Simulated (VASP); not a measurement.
Here is a VASP 6.6.1 calculation.

File INCAR:

```
PREC = Accurate ; ENCUT = 600
EDIFF = 1E-7 ; ISMEAR = 0
SIGMA = 0.1 ; LREAL = F
LASPH = T ; NELM = 80
ALGO = Normal ; ISIF = 3
LWAVE = F ; LCHARG = F
GGA = PE ; IBRION = 2
NSW = 100 ; EDIFFG = -0.01
```

File KPOINTS:

```
regular mesh
0
Gamma
  10 10 10
```

POSCAR

```
CdS4
1.0
   -3.0706547400      3.0706547400      3.0706547400
    3.0706547400     -3.0706547400      3.0706547400
    3.0706547400      3.0706547400     -3.0706547400
Cd S
1 4
Direct
    0.0000000000      0.0000000000      0.0000000000
    0.0000000000      0.0000000000      0.5000000000
    0.0000000000      0.5000000000      0.0000000000
    0.5000000000      0.0000000000      0.0000000000
    0.5000000000      0.5000000000      0.5000000000
```

Potentials or basis: VASP PAW PBE potentials, release 64 (Cd, S).

Run with:

```bash
$ cat potpaw_PBE.64/Cd/POTCAR potpaw_PBE.64/S/POTCAR > POTCAR
$ mpirun -np 1 vasp_std > vasp.out
```

Task: What does it give for the relaxed volume?

Result: 22.39 Å³/atom.

Task: What does it give for the space group after relaxing (to 0.1 Å)?

Result: Im-3m (No. 229).

Step by step:
```csv
step,energy change (eV),largest force (eV/Å),pressure (GPa),volume (Å³)
1,0.0000,0.0000,-1.84,115.81
2,-0.0223,0.0000,0.30,111.41
3,-0.0228,0.0000,0.00,111.96
```

Time and hardware: the PBE cell relaxation behind this (5 atoms in its input) took 2.6 min (wall time) on one MPI rank of Intel Xeon 6975P-C (Granite Rapids). The host was shared with other jobs.
